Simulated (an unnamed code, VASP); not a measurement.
SnO2 in VASP and in the unnamed code

The input INCAR:

```
SYSTEM = SnO2
  PREC = Accurate
  ENCUT = 600
  EDIFF = 1E-6
  ISMEAR = 0
  SIGMA = 0.1
  LREAL = .False.
  LASPH = .True.
  NELM = 80
  ALGO = Normal
  ISIF = 3
  LWAVE = .False.
  LCHARG = .False.
  GGA = PE
  IBRION = 2
  NSW = 80
  EDIFFG = -0.05
```

KPOINTS

```
Automatic mesh
0
Gamma
  8 8 8
  0 0 0
```

POSCAR

```
SnO2
1.0
   -1.8621488210      1.8621488210      4.9706021031
    1.8621488210     -1.8621488210      4.9706021031
    1.8621488210      1.8621488210     -4.9706021031
Sn O
2 4
Direct
    0.0000000000      0.0000000000      0.0000000000
    0.7500000000      0.2500000000      0.5000000000
    0.7988187037      0.7988187037      0.0000000000
    0.2011812963      0.2011812963      0.0000000000
    0.9511812963      0.4511812963      0.5000000000
    0.5488187037      0.0488187037      0.5000000000
```

Input for the unnamed code:

```yaml
crystal:
  lattice:
    - [-1.862148821, 1.862148821, 4.9706021031]
    - [1.862148821, -1.862148821, 4.9706021031]
    - [1.862148821, 1.862148821, -4.9706021031]
  atoms:
    - { symbol: Sn, position: [0.0, 0.0, 0.0] }
    - { symbol: Sn, position: [0.75, 0.25, 0.5] }
    - { symbol: O, position: [0.7988187037, 0.7988187037, 0.0] }
    - { symbol: O, position: [0.2011812963, 0.2011812963, 0.0] }
    - { symbol: O, position: [0.9511812963, 0.4511812963, 0.5] }
    - { symbol: O, position: [0.5488187037, 0.0488187037, 0.5] }
basis:
  ecutwfc: 420
kpoints:
  mp_grid: { grid: [8, 8, 8] }
hamiltonian:
  xc: pbe
scf:
  occupations: { method: gaussian, width: 0.1 }
output:
  forces: true
  stress: true
  eigenvalues: true
relax:
  adjacent_minimum: "off"
  f_tol: 0.05
  max_steps: 60
  cell: { stress_tol: 0.5 }
```

Alike in both runs: task relaxation of cell and atoms; functional PBE; k mesh 8 × 8 × 8; occupations gaussian, width 0.1 eV; no spin polarisation.

|  | VASP | unnamed code |
| --- | --- | --- |
| version | VASP 6.6.1 | unnamed code |
| potentials or method | VASP PAW PBE potentials, release 64 (Sn_d, O), cutoff 600 eV | scalar-relativistic, plane waves, PAW |
| valence electrons in the cell | 52 | 52 |

```csv
,VASP,unnamed code,unnamed code less VASP
"gap on the k mesh at the Fermi level, each at its own relaxed structure (eV)",1.27,1.32,+0.053
relaxed volume (Å³/atom),14.22,14.18,-0.039
relaxed cell length with the largest relative difference (Å),5.955,5.924,-0.0318
```

Noted on VASP's run: the volume moved by over 15 %.

Run times:

|  | VASP | unnamed code |
| --- | --- | --- |
| wall time | not given | 82 s |
| run on | 1 core | 1 thread |
| processor | Intel Xeon Platinum 8488C (Sapphire Rapids) | Intel Xeon Platinum 8259CL (Skylake/Cascade Lake) |
| launch command | `mpirun -np 1 vasp_std > vasp.out` | `dft run input.yaml --threads 1 --pin off --max-ram 2560MiB --backend cpu --events-out ev --progress --plain --runs-dir out` |

Each time is that of a single run on a host shared with other jobs, which can slow it. The unnamed code's time covers its whole relaxation, of 9 steps. The unnamed code was a development build. These times show the scale of the cost.
